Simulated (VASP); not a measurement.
A run of VASP 6.6.1 is set up as follows.

INCAR

```
ALGO = Normal ; EDIFF = 1E-6
ENCUT = 520 ; GGA = PS
ISIF = 2 ; ISMEAR = 0
LASPH = True ; LCHARG = False
LREAL = False ; LWAVE = False
NBANDS = 19 ; NELM = 100
PREC = Accurate ; SIGMA = 0.01
```

File KPOINTS:

```
k-points
0
Gamma
  5 5 5
```

File POSCAR:

```
TiO2
1.0
    1.4640375425      0.8452613752      4.5829650210
   -1.4640375425      0.8452613752      4.5829650210
    0.0000000000     -1.6905260326      4.5829644157
Ti O
1 2
Direct
    0.0000000000      0.0000000000      0.0000000000
    0.5966158273      0.5966158273      0.5966158273
    0.4033841727      0.4033841727      0.4033841727
```

Potentials or basis: VASP PAW PBE potentials, release 64 (Ti_sv, O).

Run with:

```sh
$ cat potpaw_PBE.64/Ti_sv/POTCAR potpaw_PBE.64/O/POTCAR > POTCAR
$ mpirun -np 1 vasp_std > vasp.out
```

**Question.** Predict the largest force.

**Answer.** 0.065 eV/Å.

**Question.** Predict the band gap on the k mesh.

**Answer.** 2.43 eV (least direct gap 2.69 eV).

**Question.** What does it give for the pressure?

**Answer.** 6.8 GPa.

Stress tensor (GPa, compression positive):
```
6.95 0.00 0.00
0.00 6.95 0.00
0.00 0.00 6.38
```

Caveat: the k points lie up to 0.50 Å⁻¹ apart; the PAW data sets were made with another functional, which shifts forces and pressure a little. A k mesh can miss the band edges.

Cost: the PBEsol single point behind this (3 atoms in its input) took 18 s (wall time) on one MPI rank of AMD EPYC 9R45 (Zen 5). The host was shared, so the time is rough.
